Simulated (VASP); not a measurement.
# Al16N16F (a cell with a defect) in VASP: a series of runs, part 2 of 2

VASP 6.6.1. The steps go on from the part before.

## 3. Relaxation of the atoms, PBE

Contents of INCAR:

```
PREC = Accurate ; ENCUT = 520
EDIFF = 1E-7 ; ISMEAR = 0
SIGMA = 0.01 ; LREAL = Auto
LASPH = True ; NELM = 100
ALGO = Normal ; ISIF = 2
LWAVE = False ; LCHARG = False
GGA = PE ; IBRION = 2
NSW = 100 ; EDIFFG = -0.03
NELECT = 136.0
```

Contents of KPOINTS:

```
Automatic mesh
0
Gamma
  1 1 1
  0.25 0.25 0.25
```

Contents of POSCAR:

```
Al16N16F
1.0
    6.2595139100      0.0000000600      0.0000000000
   -3.1297570100      5.4208980300      0.0000000000
    0.0000000000      0.0000000000     10.0348065900
Al N F
16 16 1
Direct
    0.3333333300      0.1666666700      0.2496176900
    0.1666666700      0.3333333300      0.4996176900
    0.3333333300      0.1666666700      0.7496176900
    0.1666666700      0.3333333300      0.9996176900
    0.3333333300      0.6666666700      0.2496176900
    0.1666666700      0.8333333300      0.4996176900
    0.3333333300      0.6666666700      0.7496176900
    0.1666666700      0.8333333300      0.9996176900
    0.8333333300      0.1666666700      0.2496176900
    0.6666666700      0.3333333300      0.4996176900
    0.8333333300      0.1666666700      0.7496176900
    0.6666666700      0.3333333300      0.9996176900
    0.8333333300      0.6666666700      0.2496176900
    0.6666666700      0.8333333300      0.4996176900
    0.8333333300      0.6666666700      0.7496176900
    0.6666666700      0.8333333300      0.9996176900
    0.3333333300      0.1666666700      0.4403823100
    0.1666666700      0.3333333300      0.1903823100
    0.3333333300      0.1666666700      0.9403823100
    0.1666666700      0.3333333300      0.6903823100
    0.3333333300      0.6666666700      0.4403823100
    0.1666666700      0.8333333300      0.1903823100
    0.3333333300      0.6666666700      0.9403823100
    0.1666666700      0.8333333300      0.6903823100
    0.8333333300      0.1666666700      0.4403823100
    0.6666666700      0.3333333300      0.1903823100
    0.8333333300      0.1666666700      0.9403823100
    0.6666666700      0.3333333300      0.6903823100
    0.8333333300      0.6666666700      0.4403823100
    0.6666666700      0.8333333300      0.1903823100
    0.8333333300      0.6666666700      0.9403823100
    0.6666666700      0.8333333300      0.6903823100
    0.0000000000      0.0000000000      0.3450000000
```

Potentials or basis: VASP PAW PBE potentials, release 64 (Al, N, F).

Started as:

```
cat potpaw_PBE.64/Al/POTCAR potpaw_PBE.64/N/POTCAR potpaw_PBE.64/F/POTCAR > POTCAR
mpirun -np 1 vasp_std > vasp.out
```

Wall time 12 min (1 thread of Oxide Virtual Turin-like, shared host); peak memory 0.44 GiB.

The run converged. Its results:

| Property | Result |
| --- | --- |
| Free energy | -235.3256 eV |
| Energy gained by relaxing | 59.5 meV/atom |
| Ionic steps | 14 |
| Largest force after relaxing | 0.023 eV/Å |

Forces in eV/Å, atoms in the order of the input:
```
Al  -0.001  0.000 -0.004
Al   0.000 -0.002  0.002
Al   0.004  0.003 -0.003
Al   0.000 -0.002  0.001
Al   0.000  0.000  0.000
Al  -0.002  0.001  0.002
Al   0.000  0.000  0.006
Al  -0.002  0.001  0.001
Al   0.001  0.000 -0.004
Al   0.000  0.000 -0.003
Al  -0.004  0.003 -0.003
Al   0.000  0.000  0.003
Al   0.000  0.001 -0.004
Al   0.002  0.001  0.002
Al   0.000 -0.005 -0.003
Al   0.002  0.001  0.001
N   -0.010 -0.005 -0.007
N    0.000  0.010  0.013
N    0.004  0.002  0.000
N    0.000  0.004 -0.010
N    0.000  0.000  0.020
N    0.009 -0.005  0.013
N    0.000  0.000 -0.011
N    0.003 -0.002 -0.010
N    0.010 -0.005 -0.007
N    0.000  0.000  0.023
N   -0.004  0.002  0.000
N    0.000  0.000 -0.012
N    0.000  0.011 -0.007
N   -0.009 -0.005  0.013
N    0.000 -0.004  0.000
N   -0.003 -0.002 -0.010
F    0.000  0.000 -0.003
```

Step by step:
```
step  energy change (eV)  largest force (eV/Å)  pressure (GPa)
   1              0.0000                4.6876           10.16
   2             -0.4106                5.8605           10.78
   3             -1.5950                1.8057            9.54
   4             -1.8679                0.7987            9.41
   5             -1.8798                0.7340            9.43
   6             -1.9480                0.2208            9.42
   7             -1.9493                0.1701            9.41
   8             -1.9569                0.1307            9.39
   9             -1.9570                0.1220            9.39
  10             -1.9606                0.0801            9.41
  11             -1.9608                0.0915            9.42
  12             -1.9617                0.0376            9.42
  13             -1.9617                0.0413            9.42
  14             -1.9619                0.0234            9.42
```

Final structure:
```
Al N F
1.0
     6.25951    0.00000    0.00000
    -3.12976    5.42090    0.00000
     0.00000    0.00000   10.03481
Al N F
16 16 1
Direct
  0.32578 0.16289 0.25197
  0.16604 0.33208 0.50115
  0.33326 0.16663 0.75145
  0.16835 0.33671 0.99832
  0.33333 0.66667 0.24644
  0.16604 0.83396 0.50115
  0.33333 0.66667 0.74813
  0.16835 0.83165 0.99832
  0.83711 0.16289 0.25197
  0.66667 0.33333 0.50915
  0.83337 0.16663 0.75145
  0.66667 0.33333 0.00342
  0.83711 0.67422 0.25197
  0.66792 0.83396 0.50115
  0.83337 0.66674 0.75145
  0.66329 0.83165 0.99832
  0.34591 0.17296 0.44958
  0.17375 0.34749 0.18228
  0.33342 0.16671 0.93971
  0.16648 0.33295 0.69142
  0.33333 0.66667 0.44029
  0.17375 0.82625 0.18228
  0.33333 0.66667 0.93381
  0.16648 0.83352 0.69142
  0.82704 0.17296 0.44958
  0.66667 0.33333 0.19236
  0.83329 0.16671 0.93971
  0.66667 0.33333 0.69752
  0.82704 0.65409 0.44958
  0.65251 0.82625 0.18228
  0.83329 0.66658 0.93971
  0.66705 0.83352 0.69142
  0.00000 0.00000 0.31620
```

Levels at points of the mesh, in eV from the Fermi level:
| k point | band 64 | band 65 | band 66 | band 67 | band 68 | band 69 | band 70 | band 71 | band 72 | band 73 |
| --- | --- | --- | --- | --- | --- | --- | --- | --- | --- | --- |
| (0.25, 0.25, 0.25) | -0.64 | -0.47 | -0.36 | -0.25 | -0.07 | 5.44 | 5.93 | 6.11 | 6.17 | 6.29 |

Caveat: the k points lie up to 1.16 Å⁻¹ apart, too coarse for converged energies, forces and pressures; the cell carries a net charge on a neutralising background, which shifts energy and pressure; the cell is charged against a uniform background, so pressure and absolute levels hang on convention.

## 4. Relaxation of the atoms, PBE

Contents of INCAR:

```
SYSTEM = Al16N16F
ALGO = Normal ; EDIFF = 1E-7
EDIFFG = -0.03 ; ENCUT = 520
GGA = PE ; IBRION = 2
ISIF = 2 ; ISMEAR = 0
LASPH = .TRUE. ; LCHARG = .FALSE.
LREAL = Auto ; LWAVE = .FALSE.
NELECT = 134.0 ; NELM = 100
NSW = 100 ; PREC = Accurate
SIGMA = 0.01
```

KPOINTS is that of step 3.

POSCAR is that of step 3.

Potentials or basis: VASP PAW PBE potentials, release 64 (Al, N, F).

Started as:

```
cat potpaw_PBE.64/Al/POTCAR potpaw_PBE.64/N/POTCAR potpaw_PBE.64/F/POTCAR > POTCAR
mpirun -np 1 vasp_std > vasp.out
```

OUTCAR:

```text
SYSTEM = Al16N16F
   EDIFF = 1E-7
   EDIFFG = -0.03
   ENCUT = 520
   GGA = PE
   IBRION = 2
   ISIF = 2
   ISMEAR = 0
   LASPH = .TRUE.
   LREAL = Auto
   NELECT = 134.0
   NELM = 100
   NSW = 100
   PREC = Accurate

 ion  position               nearest neighbor table
   1  0.333  0.167  0.250-  18 1.90  26 1.90  22 1.90  17 1.91  33 2.04   4 3.09   2 3.09  12 3.09
                            10 3.09   8 3.09   6 3.09  13 3.13  13 3.13   9 3.13   9 3.13   5 3.13
   2  0.167  0.333  0.500-  17 1.90  25 1.90  21 1.90  20 1.91  33 2.38   3 3.09   1 3.09  11 3.09
                             9 3.09   7 3.09   5 3.09  14 3.13  14 3.13  10 3.13  10 3.13   6 3.13
   3  0.333  0.167  0.750-  20 1.90  28 1.90  24 1.90  19 1.91   2 3.09   4 3.09  10 3.09  12 3.09
                             6 3.09   8 3.09  15 3.13  15 3.13  11 3.13  11 3.13   7 3.13   7 3.13
   4  0.167  0.333  1.000-  19 1.90  27 1.90  23 1.90  18 1.91   1 3.09   3 3.09   9 3.09  11 3.09
                             5 3.09   7 3.09  16 3.13  16 3.13  12 3.13  12 3.13   8 3.13   8 3.13
[... 616 lines left out ...]
 cond. band min:       5.8151704231   @ k =   0.2500   0.2500   0.2500
 fundamental gap:      0.1871381108
 Fermi energy:         5.7173484476

 k-point     1 :       0.2500    0.2500    0.2500
  band No.  band energies     occupation
      1     -18.4680      2.00000
      2      -8.4327      2.00000
      3      -8.0447      2.00000
      4      -7.8684      2.00000
      5      -7.7520      2.00000
      6      -7.5323      2.00000
[... 71 lines left out ...]
     78      13.0129      0.00000
     79      13.2241      0.00000
 [bands above 79 left out]

------------------------ aborting loop because EDIFF is reached ----------------------------------------

  FORCE on cell =-STRESS in cart. coord.  units (eV):
  Direction    XX          YY          ZZ          XY          YZ          ZX
  --------------------------------------------------------------------------------------
  -------------------------------------------------------------------------------------
  Total       -2.6354380     -2.6354380      4.4698640      0.0000000     -0.0000000      0.0000000
  in kB      -12.4005953    -12.4005953     21.0321676      0.0000000     -0.0000000      0.0000000
  external PRESSURE =      -1.2563410 kB  Pullay stress =       0.0000000 kB
[... 48 lines left out ...]
  FREE ENERGIE OF THE ION-ELECTRON SYSTEM (eV)
  ---------------------------------------------------
  free  energy   TOTEN  =      -247.1482492554 eV

  energy  without entropy=     -247.1482492554  energy(sigma->0) =     -247.14824926

 reached required accuracy - stopping structural energy minimisation
```

Run time: 15 min. Hardware: 1 thread of Oxide Virtual Turin-like, shared host; peak memory 0.45 GiB.

Results:

```yaml
Free_energy: -247.1482 eV
Energy_gained_by_relaxing: 39.2 meV/atom
Ionic_steps: 14
Largest_force_after_relaxing: 0.028 eV/Å
```

Forces in eV/Å, atoms in the order of the input:
```
Al  -0.006 -0.003  0.006
Al   0.000 -0.002 -0.002
Al  -0.003 -0.002 -0.002
Al   0.000 -0.003  0.015
Al   0.000  0.000 -0.006
Al  -0.002  0.001 -0.002
Al   0.000  0.000  0.011
Al  -0.002  0.001  0.015
Al   0.006 -0.003  0.006
Al   0.000  0.000 -0.004
Al   0.003 -0.002 -0.002
Al   0.000  0.000  0.008
Al   0.000  0.007  0.006
Al   0.002  0.001 -0.002
Al   0.000  0.004 -0.002
Al   0.002  0.001  0.015
N    0.000  0.000 -0.010
N    0.000  0.024  0.002
N   -0.005 -0.003  0.004
N    0.000  0.001 -0.011
N    0.000  0.000  0.015
N    0.020 -0.012  0.002
N    0.000  0.000 -0.006
N    0.001 -0.001 -0.011
N    0.000  0.000 -0.010
N    0.000  0.000 -0.028
N    0.005 -0.003  0.004
N    0.000  0.000  0.000
N    0.000  0.000 -0.010
N   -0.020 -0.012  0.002
N    0.000  0.006  0.004
N   -0.001 -0.001 -0.011
F    0.000  0.000  0.002
```

The path:
```tsv
step	energy change (eV)	largest force (eV/Å)	pressure (GPa)
1	0.0000	2.8682	0.25
2	-0.7438	1.8369	0.04
3	-0.8026	1.9165	-0.11
4	-1.1323	0.8883	-0.10
5	-1.1853	0.8801	-0.02
6	-1.2610	0.3780	-0.12
7	-1.2656	0.2908	-0.12
8	-1.2805	0.1288	-0.13
9	-1.2808	0.1315	-0.13
10	-1.2883	0.0741	-0.11
11	-1.2898	0.0685	-0.10
12	-1.2917	0.0594	-0.11
13	-1.2917	0.0582	-0.11
14	-1.2922	0.0280	-0.13
```

Final structure:
```
Al N F
1.0
     6.25951    0.00000    0.00000
    -3.12976    5.42090    0.00000
     0.00000    0.00000   10.03481
Al N F
16 16 1
Direct
  0.33156 0.16578 0.24993
  0.16710 0.33421 0.50384
  0.33239 0.16620 0.75119
  0.16741 0.33481 0.99591
  0.33333 0.66667 0.25374
  0.16710 0.83290 0.50384
  0.33333 0.66667 0.74816
  0.16741 0.83259 0.99591
  0.83422 0.16578 0.24993
  0.66667 0.33333 0.50556
  0.83380 0.16620 0.75119
  0.66667 0.33333 0.00111
  0.83422 0.66844 0.24993
  0.66579 0.83290 0.50384
  0.83380 0.66761 0.75119
  0.66519 0.83259 0.99591
  0.34096 0.17048 0.44892
  0.17496 0.34992 0.18339
  0.33436 0.16718 0.94046
  0.16645 0.33290 0.69297
  0.33333 0.66667 0.44302
  0.17496 0.82504 0.18339
  0.33333 0.66667 0.93626
  0.16645 0.83355 0.69297
  0.82952 0.17048 0.44892
  0.66667 0.33333 0.19253
  0.83282 0.16718 0.94046
  0.66667 0.33333 0.69539
  0.82952 0.65904 0.44892
  0.65008 0.82504 0.18339
  0.83282 0.66564 0.94046
  0.66710 0.83355 0.69297
  0.00000 0.00000 0.30942
```

Caveat: the k points lie up to 1.16 Å⁻¹ apart, too coarse for converged energies, forces and pressures; the cell carries a net charge on a neutralising background, which shifts energy and pressure; the cell is charged against a uniform background, so pressure and absolute levels hang on convention.

## 5. Relaxation of the atoms, PBE

Contents of INCAR:

```
SYSTEM = Al16N16F
PREC = Accurate
ENCUT = 520
EDIFF = 1E-6
ISMEAR = -1
SIGMA = 0.01
LREAL = Auto
LASPH = .True.
NELM = 60
ALGO = Normal
ISIF = 2
LWAVE = .False.
LCHARG = .False.
GGA = PE
IBRION = 2
NSW = 100
EDIFFG = -0.03
NELECT = 134.0
```

KPOINTS is that of step 4.

POSCAR is that of step 4.

Started as:

```
cat potpaw_PBE.64/Al/POTCAR potpaw_PBE.64/N/POTCAR potpaw_PBE.64/F/POTCAR > POTCAR
mpirun -np 1 vasp_std > vasp.out
```

It took 14 min on 1 thread of Oxide Virtual Turin-like, shared host; peak memory 0.45 GiB.

It converged, with:

| Item | Value |
| --- | --- |
| Free energy | -247.1483 eV |
| Energy gained by relaxing | 39.1 meV/atom |
| Ionic steps | 14 |
| Largest force after relaxing | 0.027 eV/Å |

Forces in eV/Å, atoms in the order of the input:
```
Al  -0.006 -0.003  0.005
Al   0.000 -0.001 -0.001
Al  -0.004 -0.002 -0.001
Al   0.000 -0.003  0.015
Al   0.000  0.000 -0.003
Al  -0.001  0.001 -0.001
Al   0.000  0.000  0.010
Al  -0.003  0.001  0.015
Al   0.006 -0.003  0.005
Al   0.000  0.000 -0.005
Al   0.004 -0.002 -0.001
Al   0.000  0.000  0.008
Al   0.000  0.007  0.005
Al   0.001  0.001 -0.001
Al   0.000  0.005 -0.001
Al   0.003  0.001  0.015
N    0.000  0.000 -0.009
N    0.000  0.024  0.001
N   -0.005 -0.003  0.004
N    0.000  0.002 -0.011
N    0.000  0.000  0.014
N    0.020 -0.012  0.001
N    0.000  0.000 -0.007
N    0.001 -0.001 -0.011
N    0.000  0.000 -0.009
N    0.000  0.000 -0.027
N    0.005 -0.003  0.004
N    0.000  0.000  0.000
N    0.000  0.000 -0.009
N   -0.020 -0.012  0.001
N    0.000  0.006  0.004
N   -0.001 -0.001 -0.011
F    0.000  0.000  0.002
```

The path:
```
step  energy change (eV)  largest force (eV/Å)  pressure (GPa)
   1              0.0000                2.8680            0.26
   2             -0.7441                1.8426            0.04
   3             -0.8023                1.8978           -0.11
   4             -1.1318                0.8893           -0.10
   5             -1.1847                0.8573           -0.02
   6             -1.2592                0.3673           -0.12
   7             -1.2634                0.2869           -0.12
   8             -1.2779                0.1272           -0.13
   9             -1.2782                0.1322           -0.13
  10             -1.2857                0.0735           -0.11
  11             -1.2872                0.0660           -0.10
  12             -1.2890                0.0584           -0.11
  13             -1.2890                0.0550           -0.11
  14             -1.2895                0.0272           -0.12
```

Final structure:
```
Al N F
1.0
     6.25951    0.00000    0.00000
    -3.12976    5.42090    0.00000
     0.00000    0.00000   10.03481
Al N F
16 16 1
Direct
  0.33156 0.16578 0.24993
  0.16710 0.33420 0.50384
  0.33240 0.16620 0.75119
  0.16740 0.33480 0.99591
  0.33333 0.66667 0.25372
  0.16710 0.83290 0.50384
  0.33333 0.66667 0.74816
  0.16740 0.83260 0.99591
  0.83422 0.16578 0.24993
  0.66667 0.33333 0.50556
  0.83380 0.16620 0.75119
  0.66667 0.33333 0.00111
  0.83422 0.66844 0.24993
  0.66580 0.83290 0.50384
  0.83380 0.66760 0.75119
  0.66520 0.83260 0.99591
  0.34097 0.17048 0.44892
  0.17495 0.34990 0.18339
  0.33436 0.16718 0.94046
  0.16645 0.33290 0.69297
  0.33333 0.66667 0.44302
  0.17495 0.82505 0.18339
  0.33333 0.66667 0.93627
  0.16645 0.83355 0.69297
  0.82952 0.17048 0.44892
  0.66667 0.33333 0.19253
  0.83282 0.16718 0.94046
  0.66667 0.33333 0.69539
  0.82952 0.65903 0.44892
  0.65010 0.82505 0.18339
  0.83282 0.66564 0.94046
  0.66710 0.83355 0.69297
  0.00000 0.00000 0.30944
```

Levels at points of the mesh, in eV from the Fermi level:
| k point | band 65 | band 66 | band 67 | band 68 | band 69 | band 70 |
| --- | --- | --- | --- | --- | --- | --- |
| (0.25, 0.25, 0.25) | -0.25 | -0.11 | -0.09 | 0.09 | 5.93 | 6.31 |

Caveat: the k points lie up to 1.16 Å⁻¹ apart, too coarse for converged energies, forces and pressures; the cell carries a net charge on a neutralising background, which shifts energy and pressure; the cell is charged against a uniform background, so pressure and absolute levels hang on convention.
